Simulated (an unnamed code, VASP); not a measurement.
# Two plane-wave programs on Zr

File INCAR:

```
SYSTEM = Zr
ALGO = Normal
EDIFF = 1E-7
ENCUT = 520
GGA = CA
ISIF = 2
ISMEAR = -1
LASPH = .True.
LCHARG = .True.
LELF = .True.
LREAL = .False.
LVHAR = .True.
LWAVE = .False.
NBANDS = 19
NELM = 80
PREC = Accurate
SIGMA = 0.1
```

Contents of KPOINTS:

```
k-points
0
Gamma
  10 10 10
  0 0 0
```

Contents of POSCAR:

```
Zr
1.0
    0.0000000000      3.0668925569      3.0668925569
    3.0668925569      0.0000000000      3.0668925569
    3.0668925569      3.0668925569      0.0000000000
Zr
2
Direct
    0.1250000000      0.1250000000      0.1250000000
    0.8750000000      0.8750000000      0.8750000000
```

Input for the unnamed code:

```yaml
crystal:
  lattice:
    - [0.0, 3.0668925569, 3.0668925569]
    - [3.0668925569, 0.0, 3.0668925569]
    - [3.0668925569, 3.0668925569, 0.0]
  atoms:
    - { symbol: Zr, position: [0.125, 0.125, 0.125] }
    - { symbol: Zr, position: [0.875, 0.875, 0.875] }
hamiltonian:
  xc: lda
  pseudopotentials:
    kind: paw
    paw:
      Zr: "pseudopotentials/Zr.paw"
basis:
  ecutwfc: 420
  fft_grid_basis: typed
kpoints:
  mp_grid: { grid: [10, 10, 10], shift: [0, 0, 0] }
magnetization:
  spin_polarized: false
scf:
  occupations: { method: fermi_dirac, width: 0.1 }
  lower_state_search: "off"
output:
  stress: true
```

Alike in both runs: task single point; functional LDA; k mesh 10 × 10 × 10; occupations fermi-dirac, width 0.1 eV; no spin polarisation.

|  | VASP | unnamed code |
| --- | --- | --- |
| version | VASP 6.6.1 | unnamed code |
| potentials or method | VASP PAW LDA potentials, release 64 (Zr_sv), cutoff 520 eV | plane waves (420 eV) with PAW, scalar-relativistic |
| valence electrons in the cell | 24 | 24 |

|  | VASP | unnamed code | unnamed code less VASP |
| --- | --- | --- | --- |
| pressure (GPa) | -1.4 | -1.5 | -0.08 |

LDA's correlation is that of Perdew and Zunger in VASP and of Perdew and Wang (1992) in the unnamed code.
